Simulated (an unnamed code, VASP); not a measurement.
# Two plane-wave programs on AlBN

Contents of INCAR:

```
SYSTEM = AlBN
ALGO = Normal ; EDIFF = 1E-6
EDIFFG = -0.04 ; ENCUT = 600
GGA = PE ; IBRION = 2
ISIF = 3 ; ISMEAR = 0
LASPH = .TRUE. ; LCHARG = .FALSE.
LREAL = .FALSE. ; LWAVE = .FALSE.
NELM = 60 ; NSW = 90
PREC = Accurate ; SIGMA = 0.1
```

File KPOINTS:

```
k-points
0
G
  6 6 6
  0 0 0
```

File POSCAR:

```
AlBN
1.0
    3.7174828300      0.0000000000      0.0000000000
    0.0000000000      3.7174828300      0.0000000000
    0.0000000000      0.0000000000      3.7169155600
Al B N
1 1 1
Direct
    0.5000000000      0.5000000000      0.2261954900
    0.5000000000      0.5000000000      0.4414094900
    0.0000000000      0.0000000000      0.1829796000
```

Input for the unnamed code:

```yaml
crystal:
  lattice:
    - [3.71748283, 0.0, 0.0]
    - [0.0, 3.71748283, 0.0]
    - [0.0, 0.0, 3.71691556]
  atoms:
    - { symbol: Al, position: [0.5, 0.5, 0.22619549] }
    - { symbol: B, position: [0.5, 0.5, 0.44140949] }
    - { symbol: "N", position: [0.0, 0.0, 0.1829796] }
basis:
  ecutwfc: 420
kpoints:
  mp_grid: { grid: [6, 6, 6] }
hamiltonian:
  xc: pbe
scf:
  occupations: { method: gaussian, width: 0.1 }
  lower_state_search: "off"
output:
  forces: true
  stress: true
  eigenvalues: true
relax:
  adjacent_minimum: "off"
  f_tol: 0.04
  max_steps: 70
  cell: { stress_tol: 0.4 }
```

Alike in both runs: task relaxation of cell and atoms; functional PBE; k mesh 6 × 6 × 6; occupations gaussian, width 0.1 eV; no spin polarisation.

|  | VASP | unnamed code |
| --- | --- | --- |
| version | VASP 6.6.1 | unnamed code |
| potentials or method | VASP PAW PBE potentials, release 64 (Al, B, N), cutoff 600 eV | scalar-relativistic, plane waves, PAW |
| valence electrons in the cell | 11 | 11 |

|  | VASP | unnamed code | unnamed code less VASP |
| --- | --- | --- | --- |
| gap on the k mesh at the Fermi level, each at its own relaxed structure (eV) | none | none | - |
| relaxed volume (Å³/atom) | 10.28 | 11.88 | +1.602 |
| relaxed length of the cell vector where the two differ most in proportion (Å) | 2.441 | 2.677 | +0.2358 |

A gap of «none» marks a metal or a gap that the smearing closes. One of these differences is far larger than is usual between the two programs; its cause wasn't traced.

Noted on VASP's run: the volume moved by over 15 %.

Cost of the runs:

|  | unnamed code | VASP |
| --- | --- | --- |
| wall time | 107 s | not given |
| run on | 1 thread | 1 core |
| processor | Arm Neoverse N1 | Intel Xeon 8259CL |
| launch command | `dft run input.yaml --threads 1 --pin off --max-ram 2560MiB --backend cpu --events-out ev --progress --plain --runs-dir out` | `mpirun -np 1 vasp_std > vasp.out` |

Each time is that of a single run on a host shared with other jobs, which can slow it. The unnamed code's time covers its whole relaxation, of 20 steps. The unnamed code was a development build. These times show the scale of the cost.
